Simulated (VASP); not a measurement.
# Nb (P6_3/mmc) in VASP: a series of runs

Nb is run at these levels: PBE; tasks: single point.

Program: VASP 6.6.1. These are calculated values, not measurements. Logs are shortened: lines on timing, memory, paths and dates and some standing lists are left out, and cuts for length are marked.

### 1 The cell of the first run

It takes space group P6_3/mmc (No. 194, hexagonal). The conventional cell has a = 2.751 Å, b = 2.751 Å, c = 5.017 Å, α = 90.00°, β = 90.00°, γ = 120.00°. Within 3.6 Å of Nb (site symmetry -6m2) lie 12 Nb at 2.75 to 2.97 Å.

This isn't the form of Nb at room conditions, which is bcc.

### 2 Single point, PBE, collinear spin (16.44 Å³/atom)

Contents of INCAR:

```
SYSTEM = Nb
  PREC = Accurate
  ENCUT = 520
  EDIFF = 1E-6
  ISMEAR = -1
  SIGMA = 0.05
  LREAL = .False.
  LASPH = .True.
  NELM = 150
  ALGO = Normal
  ISIF = 2
  LWAVE = .False.
  LCHARG = .True.
  ISPIN = 2
  MAGMOM = 1 1
  LORBIT = 11
  LMAXMIX = 4
  GGA = PE
  LELF = .True.
  LVHAR = .True.
  NBANDS = 24
```

Contents of KPOINTS:

```
regular mesh
0
Gamma
  21 21 10
  0 0 0
```

Contents of POSCAR:

```
Nb
1.0
    2.7509741953      0.0000000000      0.0000000000
   -1.3754870976      2.3824135383      0.0000000000
    0.0000000000      0.0000000000      5.0167840366
Nb
2
Direct
    0.3333333333      0.6666666667      0.2500000000
    0.6666666667      0.3333333333      0.7500000000
```

Potentials or basis: VASP PAW PBE potentials, release 64 (Nb_sv).

Started as:

```console
> cat potpaw_PBE.64/Nb_sv/POTCAR > POTCAR
> mpirun -np 1 vasp_std > vasp.out
```

OUTCAR:

```text
SYSTEM = Nb
   PREC = Accurate
   ENCUT = 520
   EDIFF = 1E-6
   ISMEAR = -1
   LREAL = .False.
   LASPH = .True.
   NELM = 150
   ISIF = 2
   ISPIN = 2
   LORBIT = 11
   GGA = PE

 ion  position               nearest neighbor table
   1  0.333  0.667  0.250-   2 2.97   2 2.97   2 2.97   2 2.97   2 2.97   2 2.97
   2  0.667  0.333  0.750-   1 2.97   1 2.97   1 2.97   1 2.97   1 2.97   1 2.97

  LATTYP: Found a hexagonal cell.
 ALAT       =     2.7509741953
 C/A-ratio  =     1.8236390749

  Lattice vectors:

 A1 = (   2.7509741953,   0.0000000000,   0.0000000000)
 A2 = (  -1.3754870976,   2.3824135383,   0.0000000000)
 A3 = (   0.0000000000,   0.0000000000,   5.0167840366)

Analysis of symmetry for initial positions (statically):
=====================================================================
 Subroutine PRICEL returns:
 Original cell was already a primitive cell.

 Routine SETGRP: Setting up the symmetry group for a
 hexagonal supercell.

 Subroutine GETGRP returns: Found 24 space group operations
 (whereof 12 operations were pure point group operations)
 out of a pool of 24 trial point group operations.

The static configuration has the point symmetry D_3d.
 The point group associated with its full space group is D_6h.

Analysis of symmetry for dynamics (positions and initial velocities):
=====================================================================
 Subroutine PRICEL returns:
 Original cell was already a primitive cell.

 Routine SETGRP: Setting up the symmetry group for a
 hexagonal supercell.

 Subroutine GETGRP returns: Found 24 space group operations
 (whereof 12 operations were pure point group operations)
 out of a pool of 24 trial point group operations.

The dynamic configuration has the point symmetry D_3d.
 The point group associated with its full space group is D_6h.

Analysis of structural, dynamic, and magnetic symmetry:
=====================================================================
 Subroutine PRICEL returns:
 Original cell was already a primitive cell.

 Routine SETGRP: Setting up the symmetry group for a
 hexagonal supercell.

 Subroutine GETGRP returns: Found 24 space group operations
 (whereof 12 operations were pure point group operations)
 out of a pool of 24 trial point group operations.

The overall configuration has the point symmetry D_3d.
 The point group associated with its full space group is D_6h.

 Subroutine INISYM returns: Found 24 space group operations
 (whereof 12 operations are pure point group operations),
 and found     1 'primitive' translations

----------------------------------------------------------------------------------------

                                     Primitive cell

  volume of cell :      32.8798

  direct lattice vectors                    reciprocal lattice vectors
     2.750974195  0.000000000  0.000000000     0.363507590  0.209871205  0.000000000
    -1.375487098  2.382413538  0.000000000     0.000000000  0.419742410  0.000000000
     0.000000000  0.000000000  5.016784037     0.000000000  0.000000000  0.199330885

  length of vectors
     2.750974195  2.750974195  5.016784037     0.419742410  0.419742410  0.199330885

  position of ions in fractional coordinates (direct lattice)
     0.333333333  0.666666667  0.250000000
     0.666666667  0.333333333  0.750000000

  ion indices of the primitive-cell ions
   primitive index   ion index
                 1           1
                 2           2

----------------------------------------------------------------------------------------

 KPOINTS: regular mesh

Automatic generation of k-mesh.
 Grid dimensions read from file:
 generate k-points for:   21   21   10

 Generating k-lattice:

  Cartesian coordinates                     Fractional coordinates (reciprocal lattice)
     0.017309885  0.009993867  0.000000000     0.047619048  0.000000000  0.000000000
     0.000000000  0.019987734  0.000000000     0.000000000  0.047619048  0.000000000
     0.000000000  0.000000000  0.019933088     0.000000000  0.000000000  0.100000000

  Length of vectors
     0.019987734  0.019987734  0.019933088

  Shift w.r.t. Gamma in fractional coordinates (k-lattice)
     0.000000000  0.000000000  0.000000000

 Subroutine IBZKPT returns following result:
 ===========================================

 Found    288 irreducible k-points:

 Following reciprocal coordinates:
            Coordinates               Weight
  0.000000  0.000000  0.000000      1.000000
  0.047619  0.000000  0.000000      6.000000
  0.095238  0.000000  0.000000      6.000000
  0.142857  0.000000  0.000000      6.000000
  0.190476  0.000000  0.000000      6.000000
  0.238095  0.000000  0.000000      6.000000
[... 16 lines left out ...]
  0.142857  0.095238  0.000000     12.000000
  0.190476  0.095238  0.000000     12.000000
 [... further k-points ...]
   k-points           NKPTS =    288   k-points in BZ     NKDIM =    288   number of bands    NBANDS=     24
   number of dos      NEDOS =    301   number of ions     NIONS =      2
   total plane-waves  NPLWV =  16000
   dimension x,y,z NGX =    20 NGY =   20 NGZ =   40
   dimension x,y,z NGXF=    40 NGYF=   40 NGZF=   80
   ions per type =               2
   NGX,Y,Z   is equivalent  to a cutoff of  12.09, 12.09, 13.26 a.u.
   NGXF,Y,Z  is equivalent  to a cutoff of  24.17, 24.17, 26.51 a.u.
 SYSTEM =  Nb
   PREC   = accura    normal or accurate (medium, high low for compatibility)
   ISTART =      0    job   : 0-new  1-cont  2-samecut
   ICHARG =      2    charge: 1-file 2-atom 10-const
   ISPIN  =      2    spin polarized calculation?
   LNONCOLLINEAR =      F non collinear calculations
   LSORBIT =      F    spin-orbit coupling
   LASPH  =      T    aspherical Exc in radial PAW
   ENCUT  =  520.0 eV  38.22 Ry    6.18 a.u.   5.11  5.11  9.33*2*pi/ulx,y,z
   NELM   =    150;   NELMIN=  2; NELMDL= -5     # of ELM steps
   EDIFF  = 0.1E-05   stopping-criterion for ELM
   LREAL  =      F    real-space projection
   EDIFFG = 0.1E-04   stopping-criterion for IOM
   NSW    =      0    number of steps for IOM
   IBRION =     -1    ionic relax: 0-MD 1-quasi-New 2-CG
   NFREE  =      0    steps in history (QN), initial steepest desc. (CG)
   ISIF   =      2    stress and relaxation
   ISYM   =      2    0-nonsym 1-usesym 2-fastsym
   POTIM  = 0.5000    time-step for ionic-motion
   TEBEG  =    0.0;   TEEND  =   0.0 temperature during run
   PSTRESS=    0.0 pullay stress
   NELECT =      26.0000    total number of electrons
   NUPDOWN=      -1.0000    fix difference up-down
   EMIN   =  10.00;   EMAX   =-10.00  energy-range for DOS
   EFERMI =   0.00;   METHOD = LEGACY
   ISMEAR =    -1;   SIGMA  =   0.05  broadening in eV -4-tet -1-fermi 0-gaus
   EFERMI_NEDOS =   21; number of points for ismear=-14 and -15
   IALGO  =     38    algorithm
   IMIX   =      4    mixing-type and parameters
     AMIX     =   0.40;   BMIX     =  1.00
     AMIX_MAG =   1.60;   BMIX_MAG =  1.00
  volume/ion in A,a.u.               =      16.44       110.94
  Fermi-wavevector in a.u.,A,eV,Ry     =   1.513874  2.860806 31.182009  2.291813
  Thomas-Fermi vector in A             =   2.623606
   LORBIT       =     11    0 simple, 1 ext, 2 COOP (PROOUT), +10 PAW based schemes
   GGA     = PE    functional components
   LHFCALC =     F    Hartree Fock is set to
   AEXX    =    0.0000 exact exchange contribution
   IVDW    =     0    specifies the selected vdW correction
   LEPSILON=     F    determine dielectric tensor
   LRPA    =     F    only Hartree local field effects (RPA)
 spin polarized calculation
  energy-cutoff  :      520.00
  volume of cell :       32.88
 maximum number of plane-waves:       900
   NGX = 11   NGY = 11   NGZ = 19

 number of electron      26.0000002 magnetization      -0.0008334

 number of electron      26.0000002 magnetization       0.0001552

 Free energy of the ion-electron system (eV)
  ---------------------------------------------------
  ext. energy  EPLUGINS =         0.00000000
  ---------------------------------------------------
  free energy    TOTEN  =       -19.53314240 eV

  energy without entropy =      -19.51166466  energy(sigma->0) =      -19.52240353

 E-fermi :  12.9125     XC(G=0): -12.9633

 val. band max:       12.9122545403   @ k =   0.2381   0.0952   0.0000
 cond. band min:      12.9129063534   @ k =   0.0952   0.0000   0.5000
 fundamental gap:      0.0006518132
 Fermi energy:        12.9124643281

 spin component 1

 k-point     1 :       0.0000    0.0000    0.0000
  band No.  band energies     occupation
      1     -41.7625      1.00000
      2     -41.5505      1.00000
      3     -18.4758      1.00000
      4     -17.0745      1.00000
      5     -16.7938      1.00000
      6     -16.7938      1.00000
[... 16 lines left out ...]
     23      25.7834      0.00000
     24      27.7421      0.00000

 k-point     2 :       0.0476    0.0000    0.0000
  band No.  band energies     occupation
      1     -41.7545      1.00000
      2     -41.5445      1.00000
      3     -18.4626      1.00000
      4     -17.0748      1.00000
      5     -16.8387      1.00000
      6     -16.8056      1.00000
[... 16 lines left out ...]
     23      25.9809      0.00000
     24      27.9499      0.00000

 k-point     3 :       0.0952    0.0000    0.0000
  band No.  band energies     occupation
      1     -41.7310      1.00000
      2     -41.5269      1.00000
      3     -18.4236      1.00000
      4     -17.0762      1.00000
      5     -16.9686      1.00000
      6     -16.8470      1.00000
[... 16 lines left out ...]
     23      26.5436      0.00000
     24      28.5640      0.00000
[... 514 lines left out ...]
 k-point    23 :       0.1429    0.0952    0.0000
  band No.  band energies     occupation
      1     -41.6259      1.00000
      2     -41.4506      1.00000
      3     -18.2433      1.00000
      4     -17.4706      1.00000
      5     -17.4032      1.00000
      6     -17.0909      1.00000
[... 16 lines left out ...]
     23      28.7820      0.00000
     24      29.0425      0.00000

 k-point    24 :       0.1905    0.0952    0.0000
  band No.  band energies     occupation
      1     -41.5723      1.00000
      2     -41.4136      1.00000
      3     -18.1465      1.00000
      4     -17.7241      1.00000
      5     -17.6362      1.00000
      6     -17.1052      1.00000
[... 16 lines left out ...]
     23      28.4829      0.00000
     24      29.8166      0.00000

 [... further k-points ...]

 spin component 2

 k-point     1 :       0.0000    0.0000    0.0000
  band No.  band energies     occupation
      1     -41.7625      1.00000
      2     -41.5505      1.00000
      3     -18.4758      1.00000
      4     -17.0745      1.00000
      5     -16.7937      1.00000
      6     -16.7937      1.00000
[... 16 lines left out ...]
     23      25.7835      0.00000
     24      27.7422      0.00000

 k-point     2 :       0.0476    0.0000    0.0000
  band No.  band energies     occupation
      1     -41.7545      1.00000
      2     -41.5444      1.00000
      3     -18.4626      1.00000
      4     -17.0748      1.00000
      5     -16.8387      1.00000
      6     -16.8055      1.00000
[... 16 lines left out ...]
     23      25.9810      0.00000
     24      27.9499      0.00000

 k-point     3 :       0.0952    0.0000    0.0000
  band No.  band energies     occupation
      1     -41.7309      1.00000
      2     -41.5268      1.00000
      3     -18.4236      1.00000
      4     -17.0762      1.00000
      5     -16.9686      1.00000
      6     -16.8470      1.00000
[... 16 lines left out ...]
     23      26.5436      0.00000
     24      28.5641      0.00000
[... 514 lines left out ...]
 k-point    23 :       0.1429    0.0952    0.0000
  band No.  band energies     occupation
      1     -41.6258      1.00000
      2     -41.4506      1.00000
      3     -18.2433      1.00000
      4     -17.4706      1.00000
      5     -17.4032      1.00000
      6     -17.0909      1.00000
[... 16 lines left out ...]
     23      28.7820      0.00000
     24      29.0425      0.00000

 k-point    24 :       0.1905    0.0952    0.0000
  band No.  band energies     occupation
      1     -41.5723      1.00000
      2     -41.4136      1.00000
      3     -18.1465      1.00000
      4     -17.7241      1.00000
      5     -17.6361      1.00000
      6     -17.1052      1.00000
[... 16 lines left out ...]
     23      28.4830      0.00000
     24      29.8157      0.00000

 [... further k-points ...]

------------------------ aborting loop because EDIFF is reached ----------------------------------------

  FORCE on cell =-STRESS in cart. coord.  units (eV):
  Direction    XX          YY          ZZ          XY          YZ          ZX
  --------------------------------------------------------------------------------------
  -------------------------------------------------------------------------------------
  Total        5.3921117      5.3921117      5.0014277      0.0000000     -0.0000000      0.0000000
  in kB      262.7485877    262.7485877    243.7112100      0.0000000     -0.0000000      0.0000000
  external PRESSURE =     256.4027951 kB  Pullay stress =       0.0000000 kB

 VOLUME and BASIS-vectors are now :
 -----------------------------------------------------------------------------
  energy-cutoff  :      520.00
  volume of cell :       32.88
      direct lattice vectors                 reciprocal lattice vectors
     2.750974195  0.000000000  0.000000000     0.363507590  0.209871205  0.000000000
    -1.375487098  2.382413538  0.000000000     0.000000000  0.419742410  0.000000000
     0.000000000  0.000000000  5.016784037     0.000000000  0.000000000  0.199330885

 POSITION                                       TOTAL-FORCE (eV/Angst)
 -----------------------------------------------------------------------------------
     -0.00000      1.58828      1.25420        -0.000000      0.000000      0.000000
      1.37549      0.79414      3.76259         0.000000     -0.000000      0.000000
 -----------------------------------------------------------------------------------
    total drift:                               -0.000000      0.000000     -0.000000

  FREE ENERGIE OF THE ION-ELECTRON SYSTEM (eV)
  ---------------------------------------------------
  free  energy   TOTEN  =       -19.5331424029 eV

  energy  without entropy=      -19.5116646631  energy(sigma->0) =      -19.52240353

 total charge

# of ion       s       p       d       tot
------------------------------------------
    1        2.246   6.008   2.642  10.896
    2        2.246   6.008   2.642  10.896
--------------------------------------------------
tot          4.493  12.016   5.283  21.792

 magnetization (x)

# of ion       s       p       d       tot
------------------------------------------
    1        0.000   0.000   0.000   0.000
    2        0.000   0.000   0.000   0.000
--------------------------------------------------
tot          0.000   0.000   0.000   0.000
```

Wall time 6.1 min (1 thread of Intel Xeon Platinum 8375C at 2.90GHz (Ice Lake), shared host); peak memory 0.38 GiB.

Results:

```yaml
Free_energy: -19.5331 eV
Pressure: 25.6 GPa
Band_gap_on_the_k_mesh: zero (filled and empty bands overlap)
Net_moment: 0.00 μB per cell
Valence_electrons_inside_the_program's_atomic_spheres: Nb 10.90
```

Stress tensor (GPa, compression positive):
```
26.27  0.00  0.00
 0.00 26.27  0.00
 0.00  0.00 24.37
```

Caveat: the cell stands under pressure.

[end of part 1 of 2]
